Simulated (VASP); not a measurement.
Wanted: the native input for a VASP 6.6.1 run.

```
Task                   : single point
Functional             : PBE
Potentials or basis    : VASP PAW PBE potentials, release 64 (Sc_sv, Nb_sv)
Cutoff                 : 500 eV
k mesh                 : 3 × 3 × 2
Occupations            : gaussian, width 0.1 eV
Spin                   : non-collinear spin, zero start, spin-orbit coupling
Starting moments       : [[0.0, 0.0, 0.0], [0.0, 0.0, 0.0]] μB
Dipole correction      : no
Further INCAR settings : ALGO = Normal; EDIFF = 1e-06; NBANDS = 36
```

The structure of ScNb lies in POSCAR:

```
ScNb
1.0
    3.0656443612      0.0000000000      0.0000000000
   -1.5328221806      2.6549258957      0.0000000000
    0.0000000000      0.0000000000      5.0721940000
Sc Nb
1 1
Direct
    0.0000000000      0.0000000000      0.0000000000
    0.3333333333      0.6666666667      0.5000000000
```

One way to write it, as run:

INCAR

```
SYSTEM = ScNb
PREC = Accurate
ENCUT = 500
EDIFF = 1E-6
ISMEAR = 0
SIGMA = 0.1
LREAL = .False.
LASPH = .True.
NELM = 200
ALGO = Normal
ISIF = 2
LWAVE = .False.
LCHARG = .False.
MAGMOM = 0 0 0 0 0 0
LORBIT = 11
LSORBIT = .True.
GGA_COMPAT = .False.
LORBMOM = .True.
LMAXMIX = 4
GGA = PE
NBANDS = 36
```

KPOINTS

```
Automatic mesh
0
Gamma
  3 3 2
  0 0 0
```

Potentials or basis: VASP PAW PBE potentials, release 64 (Sc_sv, Nb_sv).

Launch:

```console
$ cat potpaw_PBE.64/Sc_sv/POTCAR potpaw_PBE.64/Nb_sv/POTCAR > POTCAR
$ mpirun -np 1 vasp_ncl > vasp.out
```

It gave:

```yaml
Pressure: -1.6 GPa
Net_moment: 0.00 μB per cell
Valence_electrons_inside_the_program's_atomic_spheres: Sc 9.54; Nb 10.58
```

Caveat: the k points lie up to 0.79 Å⁻¹ apart.

Run time: 19 s on 1 thread of Intel Xeon 8481C (shared host), peak memory 0.25 GiB.
